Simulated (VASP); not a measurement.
Wanted: the native input for a VASP 6.6.1 run.

```yaml
Task: single point
Functional: r2SCAN
Potentials_or_basis: VASP PAW PBE potentials, release 64 (Si, O)
Cutoff: 520 eV
k_mesh: 4 × 2 × 2
Occupations: fermi-dirac, width 0.112 eV
Spin: no spin polarisation
Dipole_correction: no
Further_INCAR_settings: LREAL = Auto; ALGO = Normal; EDIFF = 1e-07; NBANDS = 82
```

The system is SiO2.

```
Si O
1.0
     4.18519    0.00000    0.00000
     0.00000    8.37038    0.00000
     0.00000    0.00000    5.33768
Si O
8 16
Direct
  0.99325 0.99851 0.97704
  0.50478 0.25008 0.24797
  0.99830 0.00658 0.47843
  0.50331 0.25351 0.74962
  0.01656 0.49553 0.00560
  0.49024 0.74822 0.25704
  0.97113 0.49476 0.51879
  0.51033 0.74081 0.75599
  0.30863 0.14974 0.99569
  0.17890 0.39142 0.27023
  0.69665 0.35421 0.00218
  0.82875 0.10368 0.24020
  0.31269 0.15756 0.50701
  0.19111 0.40135 0.75687
  0.67509 0.35821 0.50536
  0.81217 0.10623 0.73294
  0.32063 0.65840 0.02100
  0.20334 0.91565 0.22813
  0.68050 0.84973 0.00542
  0.83068 0.59465 0.27161
  0.32580 0.64483 0.49336
  0.16892 0.88940 0.73611
  0.66646 0.85226 0.49478
  0.82093 0.59374 0.75586
```

The input as run:

POSCAR

```
SiO2
1.0
    4.1851894793      0.0000000000      0.0000000000
    0.0000000000      8.3703789585      0.0000000000
    0.0000000000      0.0000000000      5.3376791313
Si O
8 16
Direct
   -0.0067487984     -0.0014913303     -0.0229626017
    0.5047804909      0.2500785222      0.2479667600
   -0.0017048213      0.0065801083      0.4784289084
    0.5033069615      0.2535125364      0.7496160600
    0.0165631688      0.4955263102      0.0056003741
    0.4902404085      0.7482219182      0.2570401791
   -0.0288684660      0.4947595587      0.5187908325
    0.5103317330      0.7408109036      0.7559860570
    0.3086326214      0.1497444747     -0.0043146093
    0.1789020554      0.3914219435      0.2702260598
    0.6966494622      0.3542054684      0.0021752900
    0.8287510081      0.1036828803      0.2401957796
    0.3126893075      0.1575576215      0.5070111810
    0.1911108216      0.4013474201      0.7568667769
    0.6750860419      0.3582123360      0.5053580280
    0.8121701578      0.1062319883      0.7329393363
    0.3206261047      0.6584030457      0.0209999510
    0.2033420480      0.9156516136      0.2281315474
    0.6804994168      0.8497266414      0.0054195839
    0.8306775636      0.5946491819      0.2716129922
    0.3258000640      0.6448300641      0.4933638638
    0.1689175612      0.8894015476      0.7361113142
    0.6664577587      0.8522593822      0.4947751513
    0.8209277064      0.5937420545      0.7558625951
```

INCAR.step1

```
ALGO = Normal
EDIFF = 1E-4
ENCUT = 520
GGA = PE
ISMEAR = -1
LASPH = True
LCHARG = False
LREAL = Auto
LWAVE = True
NBANDS = 82
NELM = 80
PREC = Accurate
SIGMA = 0.112
```

INCAR.step2

```
ALGO = Normal
EDIFF = 1E-7
ENCUT = 520
ISIF = 2
ISMEAR = -1
ISTART = 1
LASPH = True
LCHARG = True
LELF = True
LMIXTAU = True
LREAL = Auto
LVHAR = True
LWAVE = False
METAGGA = R2SCAN
NBANDS = 82
NELM = 80
PREC = Accurate
SIGMA = 0.112
```

KPOINTS

```
k-points
0
Gamma
  4 2 2
```

Potentials or basis: VASP PAW PBE potentials, release 64 (Si, O).

Run with:

```bash
$ cat potpaw_PBE.64/Si/POTCAR potpaw_PBE.64/O/POTCAR > POTCAR
$ cp INCAR.step1 INCAR
$ mpirun -np 1 vasp_std > vasp.out
$ cp INCAR.step2 INCAR
$ mpirun -np 1 vasp_std > vasp.out
```

It gave:

```
Pressure               : 4.8 GPa
Largest force          : 4.760 eV/Å
Band gap on the k mesh : 6.31 eV
```

Caveat: the k points lie up to 0.59 Å⁻¹ apart; the PAW data sets were made with another functional, which shifts forces and pressure a little.

It took 17 min on 1 thread of Intel Xeon 8259CL (shared host), peak memory 0.34 GiB.
